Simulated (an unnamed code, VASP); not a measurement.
## One calculation of MgO, two programs

```
CELL_PARAMETERS angstrom
3.37400 0.00000 0.00000
-1.68700 2.92197 0.00000
0.00000 0.00000 28.00000
ATOMIC_POSITIONS crystal
Mg 0.33333 0.66667 0.50000
O 0.66667 0.33333 0.50000
```

Alike in both runs: task single point; functional LDA; k mesh 9 × 9 × 1; occupations gaussian, width 0.02 eV; no spin polarisation.

|  | VASP | unnamed code |
| --- | --- | --- |
| version | VASP 6.6.1 | unnamed code |
| potentials or method | VASP PAW LDA potentials, release 64 (Mg, O) | scalar-relativistic, plane waves, PAW |
| plane-wave cutoff (eV) | 520 | 420 |
| valence electrons in the cell | 8 | 16 |

|  | VASP | unnamed code | unnamed code less VASP |
| --- | --- | --- | --- |
| gap on the k mesh at the Fermi level (eV) | 3.19 | 3.19 | +0.005 |
| least direct gap on the mesh (eV) | 3.59 | 3.59 | 0.000 |

The unnamed code warns that its potentials were made for another functional, while VASP's fit it. LDA's correlation is that of Perdew and Zunger in VASP and of Perdew and Wang (1992) in the unnamed code. VASP's potentials hold 8 valence electrons a cell and the unnamed code's 16, so a difference there can come from the potentials and not from the codes.

How long it took:

|  | VASP | unnamed code |
| --- | --- | --- |
| wall time | not given | 3.6 s |
| run on | 1 core | 1 thread |
| processor | Intel Xeon Platinum 8259CL (Skylake/Cascade Lake) | Intel Xeon Platinum 8488C (Sapphire Rapids) |
| launch command | `mpirun -np 1 vasp_std > vasp.out` | `dft run input.yaml --threads 1 --pin off --max-ram 3072MiB --backend cpu --events-out ev --progress --plain --runs-dir out` |

Each time is that of a single run on a shared host, so it is rough. A run may also have computed things that aren't shown. The unnamed code was a development build. These times show the scale of the cost.
